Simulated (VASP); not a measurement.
NaFeCl3: single point with PBE

The system is NaFeCl3.

```
CELL_PARAMETERS angstrom
4.89032 0.00000 0.00000
0.00000 4.89032 0.00000
0.00000 0.00000 4.89032
ATOMIC_POSITIONS crystal
Na 0.50000 0.50000 0.50000
Fe 0.00000 0.00000 0.00000
Cl 0.50000 0.00000 0.00000
Cl 0.00000 0.50000 0.00000
Cl 0.00000 0.00000 0.50000
```

```
Program                : VASP 6.6.1
Task                   : single point
Functional             : PBE
Potentials or basis    : VASP PAW PBE potentials, release 64 (Na_pv, Fe, Cl)
Cutoff                 : 520 eV
k mesh                 : 8 × 8 × 8
Occupations            : gaussian, width 0.1 eV
Spin                   : collinear spin, ferromagnetic start
Starting moments       : [0.0, 3.82, 0.11, 0.11, 0.11] μB
Dipole correction      : no
Further INCAR settings : ALGO = Normal; EDIFF = 1e-06; NBANDS = 30
```

The pressure is 0.0 GPa, the band gap on the k mesh is zero (filled and empty bands overlap) and the net moment is 4.00 μB per cell. The site moments are Na +0.00; Fe +3.54; Cl +0.10 μB and the valence electrons inside the program's atomic spheres are Na 5.97; Fe 6.63; Cl 5.14.

Levels at points of the mesh, in eV from the Fermi level:
Spin up:
| k point | band 18 | band 19 | band 20 | band 21 | band 22 | band 23 |
| --- | --- | --- | --- | --- | --- | --- |
| (0.00, 0.00, 0.00) | -2.73 | -2.73 | -2.73 | 1.85 | 2.09 | 6.11 |
| (0.50, 0.00, 0.00) | -2.38 | -2.38 | -2.20 | 4.08 | 4.62 | 4.67 |
| (0.50, 0.50, 0.00) | -2.37 | -2.22 | -0.37 | 4.43 | 6.05 | 6.05 |
| (0.50, 0.50, 0.50) | -2.21 | -0.36 | -0.36 | 2.89 | 5.23 | 5.23 |
Spin down:
```csv
k point,band 12,band 13,band 14,band 15,band 16,band 17,band 18,band 19,band 20,band 21
"(0.00, 0.00, 0.00)",-2.91,-2.61,-2.61,-2.61,-0.46,-0.46,-0.46,0.34,0.34,2.11
"(0.50, 0.00, 0.00)",-3.62,-3.14,-2.71,-2.71,-0.44,0.18,0.18,0.34,0.91,4.13
"(0.50, 0.50, 0.00)",-3.58,-3.51,-3.51,-2.11,0.19,0.19,0.34,0.54,2.41,4.46
"(0.50, 0.50, 0.50)",-4.32,-2.10,-2.10,-2.10,0.36,0.36,0.36,2.42,2.42,2.90
```

Wall time 120 s on 1 thread of AMD EPYC 9R45 96-Core Processor (Zen 5), on a shared host, peak memory 0.33 GiB.

Caveat: a cell with one magnetic atom can't hold antiferromagnetic order, which such compounds often take; semilocal functionals often make such compounds metallic where correlation or magnetic order opens a gap, which also shifts bond lengths. With open d or f shells a metallic result of PBE can be an artefact of self-interaction; +U or a hybrid may open a gap.
